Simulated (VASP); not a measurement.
# Al2O3 (R3m) in VASP: single point with LDA

Aim: the single point of Al2O3 with LDA.

Program: VASP 6.6.1. These are calculated values, not measurements. Logs are shortened: lines on timing, memory, paths and dates and some standing lists are left out, and cuts for length are marked.

## Step 1: The cell of the first run

It takes space group R3m (No. 160, trigonal). The conventional cell has a = 3.002 Å, b = 3.002 Å, c = 17.300 Å, α = 90.00°, β = 90.00°, γ = 120.00°. Al (site symmetry 3m) has 6 O at 1.96 to 1.98 Å within 2.6 Å. Al (site symmetry 3m) has 5 O at 1.73 to 1.96 Å within 2.3 Å. O (site symmetry 3m) has 3 Al at 1.73 Å within 2.3 Å. O (site symmetry 3m) has 4 Al at 1.92 to 1.98 Å within 2.5 Å. Within 2.6 Å of O (site symmetry 3m) lie 4 Al at 1.96 Å and 6 O at 2.56 to 2.60 Å.

## Step 2: Single point, LDA

INCAR

```
SYSTEM = Al2O3
ALGO = Normal
EDIFF = 1E-6
ENCUT = 520
GGA = CA
ISIF = 2
ISMEAR = 0
LASPH = .TRUE.
LCHARG = .FALSE.
LREAL = .FALSE.
LWAVE = .FALSE.
NBANDS = 20
NELM = 80
PREC = Accurate
SIGMA = 0.01
```

KPOINTS

```
k-points
0
G
  9 9 9
  0 0 0
```

POSCAR

```
Al2O3
1.0
    1.5008430000      0.8665120000      5.7667140000
   -1.5008430000      0.8665120000      5.7667140000
    0.0000000000     -1.7330250000      5.7667140000
Al O
2 3
Direct
    0.8070610000      0.8070610000      0.8070610000
    0.3067400000      0.3067400000      0.3067400000
    0.9718270000      0.9718270000      0.9718270000
    0.4178760000      0.4178760000      0.4178760000
    0.1934950000      0.1934950000      0.1934950000
```

Potentials or basis: VASP PAW LDA potentials, release 64 (Al, O).

Command:

```console
cat potpaw_LDA.64/Al/POTCAR potpaw_LDA.64/O/POTCAR > POTCAR
mpirun -np 1 vasp_std > vasp.out
```

OUTCAR:

```text
SYSTEM = Al2O3
   EDIFF = 1E-6
   ENCUT = 520
   GGA = CA
   ISIF = 2
   ISMEAR = 0
   LASPH = .TRUE.
   LREAL = .FALSE.
   NELM = 80
   PREC = Accurate

 ion  position               nearest neighbor table
   1  0.807  0.807  0.807-   5 1.96   5 1.96   5 1.96   4 1.98   4 1.98   4 1.98   2 3.36   2 3.36
                             2 3.36
   2  0.307  0.307  0.307-   3 1.73   3 1.73   3 1.73   4 1.92   5 1.96   1 3.36   1 3.36   1 3.36

   3  0.972  0.972  0.972-   2 1.73   2 1.73   2 1.73
   4  0.418  0.418  0.418-   2 1.92   1 1.98   1 1.98   1 1.98
   5  0.193  0.193  0.193-   2 1.96   1 1.96   1 1.96   1 1.96

  LATTYP: Found a trigonal (rhomboedric) cell.
 ALAT       =     6.0214917682
 COS(alpha) =     0.8757511207

  Lattice vectors:

 A1 = (   1.5008430000,   0.8665120000,   5.7667140000)
 A2 = (  -1.5008430000,   0.8665120000,   5.7667140000)
 A3 = (   0.0000000000,  -1.7330250000,   5.7667140000)

Analysis of symmetry for initial positions (statically):
=====================================================================
 Subroutine PRICEL returns:
 Original cell was already a primitive cell.

 Routine SETGRP: Setting up the symmetry group for a
 trigonal (rhombohedral) supercell.

 Subroutine GETGRP returns: Found  6 space group operations
 (whereof  6 operations were pure point group operations)
 out of a pool of 12 trial point group operations.

The static configuration has the point symmetry C_3v.

Analysis of symmetry for dynamics (positions and initial velocities):
=====================================================================
 Subroutine PRICEL returns:
 Original cell was already a primitive cell.

 Routine SETGRP: Setting up the symmetry group for a
 trigonal (rhombohedral) supercell.

 Subroutine GETGRP returns: Found  6 space group operations
 (whereof  6 operations were pure point group operations)
 out of a pool of 12 trial point group operations.

The dynamic configuration has the point symmetry C_3v.

 Subroutine INISYM returns: Found  6 space group operations
 (whereof  6 operations are pure point group operations),
 and found     1 'primitive' translations

----------------------------------------------------------------------------------------

                                     Primitive cell

  volume of cell :      44.9976

  direct lattice vectors                    reciprocal lattice vectors
     1.500843000  0.866512000  5.766714000     0.333146105  0.192341944  0.057803005
    -1.500843000  0.866512000  5.766714000    -0.333146105  0.192341944  0.057803005
     0.000000000 -1.733025000  5.766714000     0.000000000 -0.384683888  0.057802972

  length of vectors
     6.021491768  6.021491768  6.021492008     0.389002491  0.389002491  0.389002413

  position of ions in fractional coordinates (direct lattice)
     0.807061000  0.807061000  0.807061000
     0.306740000  0.306740000  0.306740000
     0.971827000  0.971827000  0.971827000
     0.417876000  0.417876000  0.417876000
     0.193495000  0.193495000  0.193495000

  ion indices of the primitive-cell ions
   primitive index   ion index
                 1           1
                 2           2
                 3           3
                 4           4
                 5           5

----------------------------------------------------------------------------------------

 KPOINTS: k-points

Automatic generation of k-mesh.
 Grid dimensions read from file:
 generate k-points for:    9    9    9

 Generating k-lattice:

  Cartesian coordinates                     Fractional coordinates (reciprocal lattice)
     0.037016234  0.021371327  0.006422556     0.111111111  0.000000000  0.000000000
    -0.037016234  0.021371327  0.006422556     0.000000000  0.111111111  0.000000000
     0.000000000 -0.042742654  0.006422552     0.000000000  0.000000000  0.111111111

  Length of vectors
     0.043222499  0.043222499  0.043222490

  Shift w.r.t. Gamma in fractional coordinates (k-lattice)
     0.000000000  0.000000000  0.000000000

 Subroutine IBZKPT returns following result:
 ===========================================

 Found     85 irreducible k-points:

 Following reciprocal coordinates:
            Coordinates               Weight
  0.000000  0.000000  0.000000      1.000000
  0.111111 -0.000000  0.000000      6.000000
  0.222222  0.000000  0.000000      6.000000
  0.333333 -0.000000  0.000000      6.000000
  0.444444  0.000000  0.000000      6.000000
  0.111111  0.111111  0.000000      6.000000
[... 16 lines left out ...]
 -0.333333  0.333333  0.000000      6.000000
  0.444444  0.444444  0.000000      6.000000
 [... further k-points ...]
   k-points           NKPTS =     85   k-points in BZ     NKDIM =     85   number of bands    NBANDS=     20
   number of dos      NEDOS =    301   number of ions     NIONS =      5
   total plane-waves  NPLWV = 110592
   dimension x,y,z NGX =    48 NGY =   48 NGZ =   48
   dimension x,y,z NGXF=    96 NGYF=   96 NGZF=   96
   ions per type =               2   3
   NGX,Y,Z   is equivalent  to a cutoff of  13.25, 13.25, 13.25 a.u.
   NGXF,Y,Z  is equivalent  to a cutoff of  26.50, 26.50, 26.50 a.u.
 SYSTEM =  Al2O3
   PREC   = accura    normal or accurate (medium, high low for compatibility)
   ISTART =      0    job   : 0-new  1-cont  2-samecut
   ICHARG =      2    charge: 1-file 2-atom 10-const
   ISPIN  =      1    spin polarized calculation?
   LNONCOLLINEAR =      F non collinear calculations
   LSORBIT =      F    spin-orbit coupling
   LASPH  =      T    aspherical Exc in radial PAW
   ENCUT  =  520.0 eV  38.22 Ry    6.18 a.u.  11.20 11.20 11.20*2*pi/ulx,y,z
   NELM   =     80;   NELMIN=  2; NELMDL= -5     # of ELM steps
   EDIFF  = 0.1E-05   stopping-criterion for ELM
   LREAL  =      F    real-space projection
   EDIFFG = 0.1E-04   stopping-criterion for IOM
   NSW    =      0    number of steps for IOM
   IBRION =     -1    ionic relax: 0-MD 1-quasi-New 2-CG
   NFREE  =      0    steps in history (QN), initial steepest desc. (CG)
   ISIF   =      2    stress and relaxation
   ISYM   =      2    0-nonsym 1-usesym 2-fastsym
   POTIM  = 0.5000    time-step for ionic-motion
   TEBEG  =    0.0;   TEEND  =   0.0 temperature during run
   PSTRESS=    0.0 pullay stress
   NELECT =      24.0000    total number of electrons
   NUPDOWN=      -1.0000    fix difference up-down
   EMIN   =  10.00;   EMAX   =-10.00  energy-range for DOS
   EFERMI =   0.00;   METHOD = LEGACY
   ISMEAR =     0;   SIGMA  =   0.01  broadening in eV -4-tet -1-fermi 0-gaus
   EFERMI_NEDOS =   21; number of points for ismear=-14 and -15
   IALGO  =     38    algorithm
   IMIX   =      4    mixing-type and parameters
     AMIX     =   0.40;   BMIX     =  1.00
     AMIX_MAG =   1.60;   BMIX_MAG =  1.00
  volume/ion in A,a.u.               =       9.00        60.73
  Fermi-wavevector in a.u.,A,eV,Ry     =   1.327645  2.508886 23.982196  1.762642
  Thomas-Fermi vector in A             =   2.456942
   LORBIT       =      0    0 simple, 1 ext, 2 COOP (PROOUT), +10 PAW based schemes
   GGA     = CA    functional components
   LHFCALC =     F    Hartree Fock is set to
   AEXX    =    0.0000 exact exchange contribution
   IVDW    =     0    specifies the selected vdW correction
   LEPSILON=     F    determine dielectric tensor
   LRPA    =     F    only Hartree local field effects (RPA)
 non-spin polarized calculation
 Gauss-broadening in eV      SIGMA  =   0.01
  energy-cutoff  :      520.00
  volume of cell :       45.00
 maximum number of plane-waves:      1236
 NGX is ok and might be reduce to    48
   NGX = 23   NGY = 23   NGZ = 23

 number of electron      24.0000000 magnetization

 Free energy of the ion-electron system (eV)
  ---------------------------------------------------
  ext. energy  EPLUGINS =         0.00000000
  ---------------------------------------------------
  free energy    TOTEN  =       -40.95962988 eV

  energy without entropy =      -40.95962988  energy(sigma->0) =      -40.95962988

 E-fermi :   6.1367     XC(G=0): -11.8385

 val. band max:        6.0275970043   @ k =   0.0000   0.0000   0.0000
 cond. band min:      10.2473221163   @ k =   0.0000   0.0000   0.0000
 fundamental gap:      4.2197251120
 Fermi energy:         6.1366652865

 k-point     1 :       0.0000    0.0000    0.0000
  band No.  band energies     occupation
      1     -13.5905      2.00000
      2     -11.7843      2.00000
      3     -10.6141      2.00000
      4       0.9600      2.00000
      5       1.5150      2.00000
      6       2.1192      2.00000
[... 12 lines left out ...]
     19      19.7279      0.00000
     20      19.7279      0.00000

 k-point     2 :       0.1111   -0.0000    0.0000
  band No.  band energies     occupation
      1     -13.4583      2.00000
      2     -11.7114      2.00000
      3     -10.5588      2.00000
      4       0.6262      2.00000
      5       1.4115      2.00000
      6       2.0398      2.00000
[... 12 lines left out ...]
     19      19.7719      0.00000
     20      20.0640      0.00000

 k-point     3 :       0.2222    0.0000    0.0000
  band No.  band energies     occupation
      1     -13.0947      2.00000
      2     -11.5126      2.00000
      3     -10.4384      2.00000
      4      -0.1138      2.00000
      5       1.0189      2.00000
      6       1.8490      2.00000
[... 12 lines left out ...]
     19      19.6645      0.00000
     20      20.1624      0.00000

 k-point     4 :       0.3333   -0.0000    0.0000
  band No.  band energies     occupation
      1     -12.6130      2.00000
      2     -11.2444      2.00000
      3     -10.3692      2.00000
      4      -0.9146      2.00000
      5       0.5223      2.00000
      6       1.3921      2.00000
[... 429 lines left out ...]
 k-point    23 :      -0.3333    0.3333    0.0000
  band No.  band energies     occupation
      1     -11.9944      2.00000
      2     -10.6797      2.00000
      3     -10.5874      2.00000
      4      -0.6591      2.00000
      5      -0.4688      2.00000
      6       0.6027      2.00000
[... 12 lines left out ...]
     19      19.8999      0.00000
     20      20.1687      0.00000

 k-point    24 :       0.4444    0.4444    0.0000
  band No.  band energies     occupation
      1     -12.2145      2.00000
      2     -11.0472      2.00000
      3     -10.4135      2.00000
      4      -1.3243      2.00000
      5      -0.0822      2.00000
      6       1.0125      2.00000
[... 12 lines left out ...]
     19      19.1806      0.00000
     20      21.0110      0.00000

 [... further k-points ...]
[... 5 lines left out ...]
  --------------------------------------------------------------------------------------
  -------------------------------------------------------------------------------------
  Total       -0.7228007     -0.7228010     -1.1093111      0.0000000      0.0000001      0.0000000
  in kB      -25.7359051    -25.7359184    -39.4979233      0.0000000      0.0000023      0.0000000
  external PRESSURE =     -30.3232489 kB  Pullay stress =       0.0000000 kB

 VOLUME and BASIS-vectors are now :
 -----------------------------------------------------------------------------
  energy-cutoff  :      520.00
  volume of cell :       45.00
      direct lattice vectors                 reciprocal lattice vectors
     1.500843000  0.866512000  5.766714000     0.333146105  0.192341944  0.057803005
    -1.500843000  0.866512000  5.766714000    -0.333146105  0.192341944  0.057803005
     0.000000000 -1.733025000  5.766714000     0.000000000 -0.384683888  0.057802972

 POSITION                                       TOTAL-FORCE (eV/Angst)
 -----------------------------------------------------------------------------------
      0.00000     -0.00000     13.96227         0.000000      0.000000     -0.019937
      0.00000     -0.00000      5.30665         0.000000     -0.000000      0.002423
      0.00000     -0.00000     16.81275         0.000000      0.000000     -0.001751
      0.00000     -0.00000      7.22931         0.000000     -0.000000      0.013433
      0.00000     -0.00000      3.34749         0.000000     -0.000000      0.005832
 -----------------------------------------------------------------------------------
    total drift:                               -0.000000      0.000029     -0.000125

  FREE ENERGIE OF THE ION-ELECTRON SYSTEM (eV)
  ---------------------------------------------------
  free  energy   TOTEN  =       -40.9596298803 eV

  energy  without entropy=      -40.9596298803  energy(sigma->0) =      -40.95962988
```

It took 3.4 min on 1 thread of AMD EPYC 7R13 (Zen 3), shared host; peak memory 0.23 GiB.

What came out:

```yaml
Free_energy: -40.9596 eV
Pressure: -3.0 GPa
Largest_force: 0.020 eV/Å
Band_gap_on_the_k_mesh: 4.22 eV, direct
```

Forces in eV/Å, atoms in the order of the input:
```
Al   0.000  0.000 -0.020
Al   0.000  0.000  0.002
O    0.000  0.000 -0.002
O    0.000  0.000  0.013
O    0.000  0.000  0.006
```

A k mesh can miss the band edges. As with any semilocal functional, this LDA gap is likely too small.
